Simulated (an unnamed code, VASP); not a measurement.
# AlBSb2 in VASP and in the unnamed code

The input INCAR:

```
PREC = Accurate
ENCUT = 520
EDIFF = 1E-7
ISMEAR = -1
SIGMA = 0.02
LREAL = F
LASPH = T
NELM = 100
ALGO = Normal
ISIF = 2
LWAVE = F
LCHARG = F
GGA = PE
NBANDS = 16
```

KPOINTS

```
Automatic mesh
0
Gamma
  6 6 4
```

Contents of POSCAR:

```
AlBSb2
1.0
    4.0064826178      0.0000000000      0.0000000000
    0.0000000000      4.0064826178      0.0000000000
    0.0000000000      0.0000000000      5.8800652909
B Sb Al
1 2 1
Direct
    0.0000000000      0.0000000000      0.0000000000
    0.0000000000      0.5000000000      0.2148476448
    0.5000000000      0.0000000000      0.7851523552
    0.5000000000      0.5000000000      0.5000000000
```

Input for the unnamed code:

```yaml
crystal:
  lattice:
    - [4.0064826178, 0.0, 0.0]
    - [0.0, 4.0064826178, 0.0]
    - [0.0, 0.0, 5.8800652909]
  atoms:
    - { symbol: B, position: [0.0, 0.0, 0.0] }
    - { symbol: Sb, position: [0.0, 0.5, 0.2148476448] }
    - { symbol: Al, position: [0.5, 0.5, 0.5] }
    - { symbol: Sb, position: [0.5, 0.0, 0.7851523552] }
kpoints:
  mp_grid: { grid: [6, 6, 4] }
  band_path:
    path:
      - [0.0, 0.0, 0.0]
      - [0.0, 0.5, 0.0]
      - [0.5, 0.5, 0.0]
      - [0.0, 0.0, 0.5]
      - [0.0, 0.5, 0.5]
      - [0.5, 0.5, 0.5]
    npoints: 1
hamiltonian:
  xc: pbe
scf:
  occupations: { method: fermi_dirac, width: 0.02 }
  n_extra_bands: 5
output:
  forces: true
  stress: true
  eigenvalues: true
```

Alike in both runs: task single point; functional PBE; k mesh 6 × 6 × 4; occupations fermi-dirac, width 0.02 eV; no spin polarisation.

|  | VASP | unnamed code |
| --- | --- | --- |
| version | VASP 6.6.1 | unnamed code |
| potentials or method | VASP PAW PBE potentials, release 64 (B, Sb, Al) | plane waves, PAW |
| plane-wave cutoff (eV) | 520 | 420 |
| valence electrons in the cell | 16 | 36 |

|  | VASP | unnamed code | unnamed code less VASP |
| --- | --- | --- | --- |
| pressure (GPa) | 1.4 | 1.1 | -0.26 |
| rms of the force components (eV/Å) | 0.055 | 0.054 | -0.0013 |

VASP's potentials hold 16 valence electrons a cell and the unnamed code's 36, so a difference there can come from the potentials and not from the codes.

Neither program's run includes spin-orbit coupling.

Time and hardware:

|  | VASP | unnamed code |
| --- | --- | --- |
| wall time | not given | 4.3 s |
| run on | 1 core | 2 threads |
| processor | AMD EPYC 9R45 (Zen 5) | Arm Neoverse V1 |
| launch command | `mpirun -np 1 vasp_std > vasp.out` | `dft run input.yaml --threads 2 --pin off --max-ram 2764MiB --backend cpu --events-out ev --progress --plain --runs-dir out` |

Each run was timed once on a host shared with other jobs, which can slow it. A time includes anything else that the run computed. The unnamed code was a development build.
